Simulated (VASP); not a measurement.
Here is a VASP 6.6.1 calculation.

File INCAR:

```
PREC = Accurate
ENCUT = 520
EDIFF = 1E-6
ISMEAR = 0
SIGMA = 0.1
LREAL = F
LASPH = T
NELM = 100
ALGO = Normal
ISIF = 2
LWAVE = F
LCHARG = F
GGA = PE
NBANDS = 26
```

Contents of KPOINTS:

```
regular mesh
0
Gamma
  4 4 4
```

File POSCAR:

```
BP
1.0
    0.0000000000      5.4276514997      3.2134801255
    3.2074422766      0.0000000000      3.2134801255
    3.2074422766      5.4276514997      0.0000000000
B P
4 4
Direct
    1.0296835608      0.3477692822      0.9053702777
    0.3477692822      1.0296835608      0.7171768793
    0.3446297223      0.5328231207      0.2203164392
    0.5328231207      0.3446297223      0.9022307178
    0.9207990438      0.5216117031      0.6558807690
    0.5216117031      0.9207990438      0.9017084840
    0.5941192310      0.3482915160      0.3292009562
    0.3482915160      0.5941192310      0.7283882969
```

Potentials or basis: VASP PAW PBE potentials, release 64 (B, P).

The run is started by

```sh
$ cat potpaw_PBE.64/B/POTCAR potpaw_PBE.64/P/POTCAR > POTCAR
$ mpirun -np 1 vasp_std > vasp.out
```

Problem. Predict the pressure.

Solution. -0.2 GPa.

Problem. Estimate the band gap on the k mesh.

Solution. 1.17 eV, indirect (least direct gap 1.99 eV).

Problem. Predict the largest force.

Solution. 0.025 eV/Å.

Forces in eV/Å, atoms in the order of the input:
```
B    0.007 -0.007  0.004
B   -0.007  0.007  0.004
B    0.007  0.007  0.004
B   -0.007 -0.007  0.004
P    0.024 -0.001 -0.004
P   -0.024  0.001 -0.004
P    0.024  0.001 -0.004
P   -0.024 -0.001 -0.004
```

A k mesh can miss the band edges. A hybrid or GW would open this gap; PBE tends to underestimate it.

Run time: the PBE single point behind this (8 atoms in its input) took 29 s of wall time on one MPI rank of Intel Xeon 6975P-C (Granite Rapids). The host was shared, so the time is rough.
